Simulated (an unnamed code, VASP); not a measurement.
Two plane-wave programs on Ti2O

```
CELL_PARAMETERS angstrom
2.73131 0.00000 0.00000
-1.36565 2.36538 0.00000
0.00000 0.00000 4.49764
ATOMIC_POSITIONS crystal
Ti 0.66667 0.33333 0.27076
Ti 0.33333 0.66667 0.72924
O 0.00000 0.00000 0.00000
```

Change from the starting cell: strain -0.080 along x and y, -0.080 along z, atoms carried along.

Alike in both runs: task single point; functional r2SCAN; k mesh 18 × 18 × 10; occupations gaussian, width 0.15 eV; no spin polarisation; Hubbard terms Ti d U = 4.0 eV.

```csv
,VASP,unnamed code
version,VASP 6.6.1,unnamed code
potentials or method,"VASP PAW PBE potentials, release 64 (Ti_sv, O)","scalar-relativistic, plane waves, PAW"
plane-wave cutoff (eV),660,500
valence electrons in the cell,30,30
```

VASP gave:

```
gap on the k mesh at the Fermi level (eV)                     : none
pressure (GPa)                                                : 90.8
traceless stress, the component that is largest in VASP (GPa) : 0.89
rms of the force components (eV/Å)                            : 0.416
```

Q: What did the unnamed code give for the same quantities?

A: gap on the k mesh at the Fermi level (eV): none; pressure (GPa): 77.8; traceless stress, the component that is largest in VASP (GPa): 0.48; rms of the force components (eV/Å): 0.349.

VASP's potentials were made for PBE, not for r2SCAN. The programs project onto different local orbitals, so the same U acts differently, and such runs can settle in different states. Atom by atom the forces differ by 0.068 eV/Å (rms over components). A gap of «none» marks a metal or a gap that the smearing closes. The pressures are high and differ by over a tenth, so treat them with care. The unnamed code's warnings: filled band counts differ across k points.

Noted on VASP's run: the cell as given lies far from equilibrium.

How long it took:

- unnamed code: 9.1 s of wall time on 2 threads of an Intel Xeon 6975P-C (Granite Rapids), started by `dft run input.yaml --threads 2 --pin off --max-ram 5120MiB --backend cpu --events-out ev --progress --plain --runs-dir out`.

Each run was timed once on a shared host, so it is rough. A run may also have computed things that aren't shown. The unnamed code was a development build. These times show the scale of the cost.
